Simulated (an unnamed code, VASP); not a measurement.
## One calculation of InSe, two programs

```
In Se
1.0
     4.04336    0.00000    0.00000
    -2.02168    3.50165    0.00000
     0.00000    0.00000   16.76004
In Se
4 4
Direct
  0.33333 0.66667 0.16651
  0.66667 0.33333 0.66651
  0.33333 0.66667 0.33349
  0.66667 0.33333 0.83349
  0.33333 0.66667 0.59023
  0.66667 0.33333 0.09023
  0.33333 0.66667 0.90977
  0.66667 0.33333 0.40977
```

Alike in both runs: functional PBE; dispersion D3(BJ); k mesh 6 × 6 × 2; occupations gaussian, width 0.1 eV; no spin polarisation.

The unnamed code relaxed the structure, and its values are those at the end. VASP's run is a single point on that final structure, the one shown.

|  | VASP | unnamed code |
| --- | --- | --- |
| version | VASP 6.6.1 | unnamed code |
| potentials or method | VASP PAW PBE potentials, release 64 (In_d, Se) | scalar-relativistic, plane waves, PAW |
| plane-wave cutoff (eV) | 520 | 600 |
| valence electrons in the cell | 76 | 116 |

|  | VASP | unnamed code | unnamed code less VASP |
| --- | --- | --- | --- |
| gap on the k mesh at the Fermi level (eV) | 0.31 | 0.32 | +0.013 |
| least direct gap on the mesh (eV) | 0.31 | 0.32 | +0.013 |
| pressure (GPa) | -0.1 | -0.1 | -0.04 |
| rms of the force components (eV/Å) | 0.022 | 0.014 | -0.0082 |

VASP's potentials hold 76 valence electrons a cell and the unnamed code's 116, so a difference there can come from the potentials and not from the codes.

Time and hardware:

- unnamed code: 29 s of wall time on 4 threads of an Intel Xeon Platinum 8488C (Sapphire Rapids), started by `dft run input.yaml --threads 4 --pin off --max-ram 10240MiB --backend cpu --events-out ev --progress --plain --runs-dir out`.

Each run was timed once on a host shared with other jobs, which can slow it. The unnamed code's time covers its whole relaxation, of 5 steps. The unnamed code was a development build. These times show the scale of the cost.
